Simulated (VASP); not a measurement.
# HgTe in VASP: settings compared

HgTe is run at these levels: PBE, HSE06; tasks: single point.

All numbers are computed with VASP 6.6.1; they aren't measurements. Logs are shortened: lines on timing, memory, paths and dates and some standing lists are left out, and cuts for length are marked.

## 1. The cell of the first run

It takes space group R3m (No. 160, trigonal). The conventional cell has a = 4.652 Å, b = 4.652 Å, c = 11.522 Å, α = 90.00°, β = 90.00°, γ = 120.00°. Hg (site symmetry 3m) has 4 Te at 2.86 Å within 3.8 Å. Within 3.8 Å of Te (site symmetry 3m) lie 4 Hg at 2.86 Å.

## 2. Single point, PBE (strain along [111] +1.1%)

INCAR

```
ALGO     = Normal         # electronic algorithm
EDIFF    = 1E-6           # SCF threshold, eV
ENCUT    = 500            # plane-wave cutoff, eV
GGA      = PE             # functional
GGA_COMPAT= False        
ISIF     = 2              # what is computed and relaxed
ISMEAR   = -1             # smearing method
LASPH    = True           # aspherical terms in the spheres
LCHARG   = True           # write CHGCAR
LELF     = True           # ELF
LREAL    = False          # projectors in reciprocal space
LVHAR    = True         
LWAVE    = False          # write WAVECAR
NBANDS   = 16             # bands
NELM     = 120            # most SCF steps
PREC     = Accurate       # precision mode
SIGMA    = 0.02           # smearing width, eV
```

KPOINTS

```
k-points
0
Gamma
  6 6 6
```

POSCAR

```
HgTe
1.0
    0.0245590456      3.3137169328      3.3137169328
    3.3137169328      0.0245590456      3.3137169328
    3.3137169328      3.3137169328      0.0245590456
Hg Te
1 1
Direct
    0.0006880562      0.0006880562      0.0006880562
    0.2493119438      0.2493119438      0.2493119438
```

Potentials or basis: VASP PAW PBE potentials, release 64 (Hg, Te).

Started as:

```bash
> cat potpaw_PBE.64/Hg/POTCAR potpaw_PBE.64/Te/POTCAR > POTCAR
> mpirun -np 1 vasp_std > vasp.out
```

OUTCAR:

```text
EDIFF = 1E-6
   ENCUT = 500
   GGA = PE
   ISIF = 2
   ISMEAR = -1
   LASPH = True
   LREAL = False
   NELM = 120
   PREC = Accurate

 ion  position               nearest neighbor table
   1  0.001  0.001  0.001-   2 2.86   2 2.86   2 2.86   2 2.86
   2  0.249  0.249  0.249-   1 2.86   1 2.86   1 2.86   1 2.86

  LATTYP: Found a trigonal (rhomboedric) cell.
 ALAT       =     4.6863677799
 COS(alpha) =     0.5073973936

  Lattice vectors:

 A1 = (   0.0245590456,   3.3137169328,   3.3137169328)
 A2 = (   3.3137169328,   0.0245590456,   3.3137169328)
 A3 = (   3.3137169328,   3.3137169328,   0.0245590456)

Analysis of symmetry for initial positions (statically):
=====================================================================
 Subroutine PRICEL returns:
 Original cell was already a primitive cell.

 Routine SETGRP: Setting up the symmetry group for a
 trigonal (rhombohedral) supercell.

 Subroutine GETGRP returns: Found  6 space group operations
 (whereof  6 operations were pure point group operations)
 out of a pool of 12 trial point group operations.

The static configuration has the point symmetry C_3v.

Analysis of symmetry for dynamics (positions and initial velocities):
=====================================================================
 Subroutine PRICEL returns:
 Original cell was already a primitive cell.

 Routine SETGRP: Setting up the symmetry group for a
 trigonal (rhombohedral) supercell.

 Subroutine GETGRP returns: Found  6 space group operations
 (whereof  6 operations were pure point group operations)
 out of a pool of 12 trial point group operations.

The dynamic configuration has the point symmetry C_3v.

 Subroutine INISYM returns: Found  6 space group operations
 (whereof  6 operations are pure point group operations),
 and found     1 'primitive' translations

----------------------------------------------------------------------------------------

                                     Primitive cell

  volume of cell :      71.9650

  direct lattice vectors                    reciprocal lattice vectors
     0.024559046  3.313716933  3.313716933    -0.152575829  0.151453358  0.151453358
     3.313716933  0.024559046  3.313716933     0.151453358 -0.152575829  0.151453358
     3.313716933  3.313716933  0.024559046     0.151453358  0.151453358 -0.152575829

  length of vectors
     4.686367780  4.686367780  4.686367780     0.262974568  0.262974568  0.262974568

  position of ions in fractional coordinates (direct lattice)
     0.000688056  0.000688056  0.000688056
     0.249311944  0.249311944  0.249311944

  ion indices of the primitive-cell ions
   primitive index   ion index
                 1           1
                 2           2

----------------------------------------------------------------------------------------

 KPOINTS: k-points

Automatic generation of k-mesh.
 Grid dimensions read from file:
 generate k-points for:    6    6    6

 Generating k-lattice:

  Cartesian coordinates                     Fractional coordinates (reciprocal lattice)
    -0.025429305  0.025242226  0.025242226     0.166666667 -0.000000000 -0.000000000
     0.025242226 -0.025429305  0.025242226    -0.000000000  0.166666667 -0.000000000
     0.025242226  0.025242226 -0.025429305    -0.000000000 -0.000000000  0.166666667

  Length of vectors
     0.043829095  0.043829095  0.043829095

  Shift w.r.t. Gamma in fractional coordinates (k-lattice)
     0.000000000  0.000000000  0.000000000

 Subroutine IBZKPT returns following result:
 ===========================================

 Found     32 irreducible k-points:

 Following reciprocal coordinates:
            Coordinates               Weight
  0.000000  0.000000  0.000000      1.000000
  0.166667  0.000000  0.000000      6.000000
  0.333333 -0.000000 -0.000000      6.000000
  0.500000  0.000000  0.000000      3.000000
  0.166667  0.166667  0.000000      6.000000
  0.333333  0.166667  0.000000     12.000000
[... 16 lines left out ...]
  0.500000  0.500000  0.166667      6.000000
 -0.333333  0.500000  0.166667     12.000000
 [... further k-points ...]
   k-points           NKPTS =     32   k-points in BZ     NKDIM =     32   number of bands    NBANDS=     16
   number of dos      NEDOS =    301   number of ions     NIONS =      2
   total plane-waves  NPLWV =  46656
   dimension x,y,z NGX =    36 NGY =   36 NGZ =   36
   dimension x,y,z NGXF=    72 NGYF=   72 NGZF=   72
   ions per type =               1   1
   NGX,Y,Z   is equivalent  to a cutoff of  12.77, 12.77, 12.77 a.u.
   NGXF,Y,Z  is equivalent  to a cutoff of  25.54, 25.54, 25.54 a.u.
 SYSTEM =  unknown system
   PREC   = accura    normal or accurate (medium, high low for compatibility)
   ISTART =      0    job   : 0-new  1-cont  2-samecut
   ICHARG =      2    charge: 1-file 2-atom 10-const
   ISPIN  =      1    spin polarized calculation?
   LNONCOLLINEAR =      F non collinear calculations
   LSORBIT =      F    spin-orbit coupling
   LASPH  =      T    aspherical Exc in radial PAW
   ENCUT  =  500.0 eV  36.75 Ry    6.06 a.u.   8.54  8.54  8.54*2*pi/ulx,y,z
   NELM   =    120;   NELMIN=  2; NELMDL= -5     # of ELM steps
   EDIFF  = 0.1E-05   stopping-criterion for ELM
   LREAL  =      F    real-space projection
   EDIFFG = 0.1E-04   stopping-criterion for IOM
   NSW    =      0    number of steps for IOM
   IBRION =     -1    ionic relax: 0-MD 1-quasi-New 2-CG
   NFREE  =      0    steps in history (QN), initial steepest desc. (CG)
   ISIF   =      2    stress and relaxation
   ISYM   =      2    0-nonsym 1-usesym 2-fastsym
   POTIM  = 0.5000    time-step for ionic-motion
   TEBEG  =    0.0;   TEEND  =   0.0 temperature during run
   PSTRESS=    0.0 pullay stress
   NELECT =      18.0000    total number of electrons
   NUPDOWN=      -1.0000    fix difference up-down
   EMIN   =  10.00;   EMAX   =-10.00  energy-range for DOS
   EFERMI =   0.00;   METHOD = LEGACY
   ISMEAR =    -1;   SIGMA  =   0.02  broadening in eV -4-tet -1-fermi 0-gaus
   EFERMI_NEDOS =   21; number of points for ismear=-14 and -15
   IALGO  =     38    algorithm
   IMIX   =      4    mixing-type and parameters
     AMIX     =   0.40;   BMIX     =  1.00
     AMIX_MAG =   1.60;   BMIX_MAG =  1.00
  volume/ion in A,a.u.               =      35.98       242.82
  Fermi-wavevector in a.u.,A,eV,Ry     =   1.031475  1.949205 14.475784  1.063940
  Thomas-Fermi vector in A             =   2.165625
   LORBIT       =      0    0 simple, 1 ext, 2 COOP (PROOUT), +10 PAW based schemes
   GGA     = PE    functional components
   LHFCALC =     F    Hartree Fock is set to
   AEXX    =    0.0000 exact exchange contribution
   IVDW    =     0    specifies the selected vdW correction
   LEPSILON=     F    determine dielectric tensor
   LRPA    =     F    only Hartree local field effects (RPA)
 non-spin polarized calculation
  energy-cutoff  :      500.00
  volume of cell :       71.96
 maximum number of plane-waves:      1847
 NGX is ok and might be reduce to    36

 number of electron      18.0000000 magnetization

 Free energy of the ion-electron system (eV)
  ---------------------------------------------------
  ext. energy  EPLUGINS =         0.00000000
  ---------------------------------------------------
  free energy    TOTEN  =        -3.63571352 eV

  energy without entropy =       -3.63540261  energy(sigma->0) =       -3.63555806

 E-fermi :   2.4678     XC(G=0):  -8.4525

 val. band max:        2.4641964780   @ k =   0.0000   0.0000   0.0000
 cond. band min:       3.1231552009   @ k =   0.5000   0.0000   0.0000
 fundamental gap:      0.6589587229
 Fermi energy:         2.4677647416

 k-point     1 :       0.0000    0.0000    0.0000
  band No.  band energies     occupation
      1      -9.0998      2.00000
      2      -4.5585      2.00000
      3      -4.5542      2.00000
      4      -4.5542      2.00000
      5      -4.1007      2.00000
      6      -4.1007      2.00000
[... 8 lines left out ...]
     15      11.9072      0.00000
     16      11.9072      0.00000

 k-point     2 :       0.1667    0.0000    0.0000
  band No.  band energies     occupation
      1      -8.9832      2.00000
      2      -4.5265      2.00000
      3      -4.5234      2.00000
      4      -4.4969      2.00000
      5      -4.1033      2.00000
      6      -4.1022      2.00000
[... 8 lines left out ...]
     15      10.9775      0.00000
     16      11.0349      0.00000

 k-point     3 :       0.3333   -0.0000   -0.0000
  band No.  band energies     occupation
      1      -8.7343      2.00000
      2      -4.4705      2.00000
      3      -4.4705      2.00000
      4      -4.2276      2.00000
      5      -4.0963      2.00000
      6      -4.0928      2.00000
[... 8 lines left out ...]
     15      11.2299      0.00000
     16      11.3513      0.00000

 k-point     4 :       0.5000    0.0000    0.0000
  band No.  band energies     occupation
      1      -8.6015      2.00000
      2      -4.4501      2.00000
      3      -4.4486      2.00000
      4      -4.0849      2.00000
      5      -4.0797      2.00000
      6      -3.8314      2.00000
[... 8 lines left out ...]
     15      12.3238      0.00000
     16      12.5018      0.00000

 k-point     5 :       0.1667    0.1667    0.0000
  band No.  band energies     occupation
      1      -8.9447      2.00000
      2      -4.5243      2.00000
      3      -4.4928      2.00000
      4      -4.4916      2.00000
      5      -4.1198      2.00000
      6      -4.0874      2.00000
[... 8 lines left out ...]
     15      10.8604      0.00000
     16      12.0538      0.00000

 k-point     6 :       0.3333    0.1667    0.0000
  band No.  band energies     occupation
      1      -8.7381      2.00000
      2      -4.4688      2.00000
      3      -4.4296      2.00000
      4      -4.3390      2.00000
      5      -4.1043      2.00000
      6      -4.0767      2.00000
[... 8 lines left out ...]
     15      11.8240      0.00000
     16      12.0624      0.00000
[... 267 lines left out ...]
 k-point    21 :      -0.3333    0.3333    0.1667
  band No.  band energies     occupation
      1      -8.4759      2.00000
      2      -4.3836      2.00000
      3      -4.3572      2.00000
      4      -4.1412      2.00000
      5      -4.1051      2.00000
      6      -3.6936      2.00000
[... 8 lines left out ...]
     15      12.7100      0.00000
     16      13.3378      0.00000

 k-point    22 :      -0.1667    0.3333    0.1667
  band No.  band energies     occupation
      1      -8.5637      2.00000
      2      -4.4038      2.00000
      3      -4.3845      2.00000
      4      -4.2180      2.00000
      5      -4.0789      2.00000
      6      -3.9539      2.00000
[... 8 lines left out ...]
     15      12.5656      0.00000
     16      13.4261      0.00000

 k-point    23 :       0.5000    0.5000    0.1667
  band No.  band energies     occupation
      1      -8.4792      2.00000
      2      -4.3816      2.00000
      3      -4.3103      2.00000
      4      -4.2453      2.00000
      5      -4.0631      2.00000
      6      -3.8027      2.00000
[... 8 lines left out ...]
     15      12.7128      0.00000
     16      13.4847      0.00000

 k-point    24 :      -0.3333    0.5000    0.1667
  band No.  band energies     occupation
      1      -8.4322      2.00000
      2      -4.3596      2.00000
      3      -4.3125      2.00000
      4      -4.1983      2.00000
      5      -4.0838      2.00000
      6      -3.6146      2.00000
[... 8 lines left out ...]
     15      13.1258      0.00000
     16      13.4191      0.00000

 [... further k-points ...]

------------------------ aborting loop because EDIFF is reached ----------------------------------------

  FORCE on cell =-STRESS in cart. coord.  units (eV):
  Direction    XX          YY          ZZ          XY          YZ          ZX
  --------------------------------------------------------------------------------------
  -------------------------------------------------------------------------------------
  Total        0.4005601      0.4005601      0.4005601     -0.0663774     -0.0663774     -0.0663774
  in kB        8.9177852      8.9177852      8.9177852     -1.4777798     -1.4777798     -1.4777798
  external PRESSURE =       8.9177852 kB  Pullay stress =       0.0000000 kB

 VOLUME and BASIS-vectors are now :
 -----------------------------------------------------------------------------
  energy-cutoff  :      500.00
  volume of cell :       71.96
      direct lattice vectors                 reciprocal lattice vectors
     0.024559046  3.313716933  3.313716933    -0.152575829  0.151453358  0.151453358
     3.313716933  0.024559046  3.313716933     0.151453358 -0.152575829  0.151453358
     3.313716933  3.313716933  0.024559046     0.151453358  0.151453358 -0.152575829

 POSITION                                       TOTAL-FORCE (eV/Angst)
 -----------------------------------------------------------------------------------
      0.00458      0.00458      0.00458         0.004479      0.004479      0.004479
      1.65842      1.65842      1.65842        -0.004479     -0.004479     -0.004479
 -----------------------------------------------------------------------------------
    total drift:                                0.000085      0.000085      0.000085

  FREE ENERGIE OF THE ION-ELECTRON SYSTEM (eV)
  ---------------------------------------------------
  free  energy   TOTEN  =        -3.6357135193 eV

  energy  without entropy=       -3.6354026097  energy(sigma->0) =       -3.63555806
```

It took 62 s on 1 thread of AMD EPYC 7R13, shared host; peak memory 0.22 GiB.

What came out:

```yaml
Free_energy: -3.6357 eV
Pressure: 0.9 GPa
Largest_force: 0.008 eV/Å
Band_gap_on_the_k_mesh: zero (filled and empty bands touch)
```

Forces in eV/Å, atoms in the order of the input:
```
Hg   0.004  0.004  0.004
Te  -0.004 -0.004 -0.004
```

Caveat: the cell differs from its parent crystal (strain along [111] +1.1%); semilocal functionals underestimate gaps, and a narrow one can read as zero; spin-orbit coupling is left out, which moves the levels of the heavy elements.

(Part 1 of 2 ends here.)

The gap in the log of VASP goes by the Fermi energy; the results here count the filled bands.